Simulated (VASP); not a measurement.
AlGa2P3: single point with PBE

Crystal: AlGa2P3.

```
Al Ga P
1.0
     3.88312    0.00000    0.00000
    -1.94156    3.36288    0.00000
     0.00000    0.00000   19.17770
Al Ga P
2 4 6
Direct
  0.66667 0.33333 0.83300
  0.33333 0.66667 0.33300
  0.66667 0.33333 0.16678
  0.66667 0.33333 0.50007
  0.33333 0.66667 0.00007
  0.33333 0.66667 0.66678
  0.66667 0.33333 0.29161
  0.66667 0.33333 0.62479
  0.66667 0.33333 0.95775
  0.33333 0.66667 0.12479
  0.33333 0.66667 0.45775
  0.33333 0.66667 0.79161
```

```json
{
  "Program": "VASP 6.6.1",
  "Task": "single point",
  "Functional": "PBE",
  "Potentials or basis": "VASP PAW PBE potentials, release 64 (Al, Ga_d, P)",
  "Cutoff": "520 eV",
  "k mesh": "6 × 6 × 1",
  "Occupations": "gaussian, width 0.1 eV",
  "Spin": "no spin polarisation",
  "Dipole correction": "no",
  "Further INCAR settings": "ALGO = Normal; EDIFF = 1e-07; NBANDS = 56"
}
```

```
Pressure               : 0.0 GPa
Largest force          : 0.007 eV/Å
Band gap on the k mesh : 1.42 eV (least direct gap 1.54 eV)
```

Forces in eV/Å, atoms in the order of the input:
```
Al   0.000  0.000 -0.002
Al   0.000  0.000 -0.002
Ga   0.000  0.000 -0.002
Ga   0.000  0.000 -0.002
Ga   0.000  0.000 -0.002
Ga   0.000  0.000 -0.002
P    0.000  0.000  0.007
P    0.000  0.000  0.002
P    0.000  0.000 -0.003
P    0.000  0.000  0.002
P    0.000  0.000 -0.003
P    0.000  0.000  0.007
```

Levels at points of the mesh, in eV from the valence-band top:
| k point | band 40 | band 41 | band 42 | band 43 | band 44 | band 45 | band 46 | band 47 | band 48 | band 49 |
| --- | --- | --- | --- | --- | --- | --- | --- | --- | --- | --- |
| (0.00, 0.00, 0.00) | -0.23 | -0.23 | -0.18 | 0.00 | 0.00 | 1.54 | 1.70 | 1.76 | 2.58 | 2.60 |
| (0.50, 0.00, 0.00) | -1.69 | -1.60 | -1.56 | -1.49 | -1.07 | 1.42 | 1.61 | 1.91 | 1.96 | 2.06 |

Run time: 2.7 min on 1 thread of AMD EPYC 7R13 Processor (Zen 3), with other jobs on the host, peak memory 0.35 GiB.

A k mesh can miss the band edges.
